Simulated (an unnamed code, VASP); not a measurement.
**KLa in VASP and in the unnamed code**

INCAR

```
SYSTEM = KLa
PREC     = Accurate       ! precision mode
ENCUT    = 520            ! plane-wave cutoff, eV
EDIFF    = 1E-8           ! SCF threshold, eV
ISMEAR   = -1             ! smearing method
SIGMA    = 0.05           ! smearing width, eV
LREAL    = .False.        ! projectors in reciprocal space
LASPH    = .True.         ! aspherical terms in the spheres
NELM     = 60             ! most SCF steps
ALGO     = Normal         ! electronic algorithm
ISIF     = 2              ! what is computed and relaxed
LWAVE    = .False.        ! write WAVECAR
LCHARG   = .False.        ! write CHGCAR
GGA      = PE             ! functional
LEFG     = .True.       
NBANDS   = 17             ! bands
```

File KPOINTS:

```
Automatic mesh
0
Gamma
  11 11 11
  0 0 0
```

POSCAR

```
KLa
1.0
    1.8552411643     -1.0711239856      7.2787537683
    0.0000000000      2.1422479713      7.2787537683
   -1.8552411643     -1.0711239856      7.2787537683
K La
1 1
Direct
    0.0000000000      0.0000000000      0.0000000000
    0.5000000000      0.5000000000      0.5000000000
```

Input for the unnamed code:

```yaml
crystal:
  lattice:
    - [1.8552411643, -1.0711239856, 7.2787537683]
    - [0.0, 2.1422479713, 7.2787537683]
    - [-1.8552411643, -1.0711239856, 7.2787537683]
  atoms:
    - { symbol: K, position: [0.0, 0.0, 0.0] }
    - { symbol: La, position: [0.5, 0.5, 0.5] }
kpoints:
  mp_grid: { grid: [11, 11, 11] }
scf:
  occupations: { method: fermi_dirac, width: 0.05 }
hamiltonian:
  xc: pbe
  pseudopotentials: { kind: paw }
output:
  forces: true
  stress: true
  eigenvalues: true
  efg: { contact_densities: true }
  write_density: true
  write_potential: true
  elf: true
  volumetric_format: npy
```

Change from the starting cell: volume scaled by 0.9405, PAW files.

Alike in both runs: task electric field gradients; functional PBE; k mesh 11 × 11 × 11; occupations fermi-dirac, width 0.05 eV; no spin polarisation.

|  | VASP | unnamed code |
| --- | --- | --- |
| version | VASP 6.6.1 | unnamed code |
| potentials or method | VASP PAW PBE potentials, release 64 (K_sv, La) | PAW with the unnamed code's default frozen-core files, scalar-relativistic |
| plane-wave cutoff (eV) | 520 | 420 |
| valence electrons in the cell | 20 | 20 |

VASP gave:

```
pressure (GPa)                                                : 0.9
traceless stress, the component that is largest in VASP (GPa) : -0.10
size of Vzz on the site where it differs most (V/Å²)          : 66.2
```

**Question.** Which values does the unnamed code return?

**Answer.** Pressure (GPa): 0.9; traceless stress, the component that is largest in VASP (GPa): -0.10; size of Vzz on the site where it differs most (V/Å²): 60.6.

With one functional, cell and mesh, what is left measures potentials, basis and numerics.

Spin-orbit coupling is off throughout.

Run times:

- unnamed code: 14 s of wall time on 1 thread of an AMD EPYC 7R43 (Zen 3), started by `dft run input.yaml --threads 1 --pin off --max-ram 2048MiB --backend cpu --events-out ev --progress --plain --runs-dir out`.

Each time is that of a single run on a host shared with other jobs, which can slow it. A run may also have computed things that aren't shown. The unnamed code was a development build. These times show the scale of the cost.
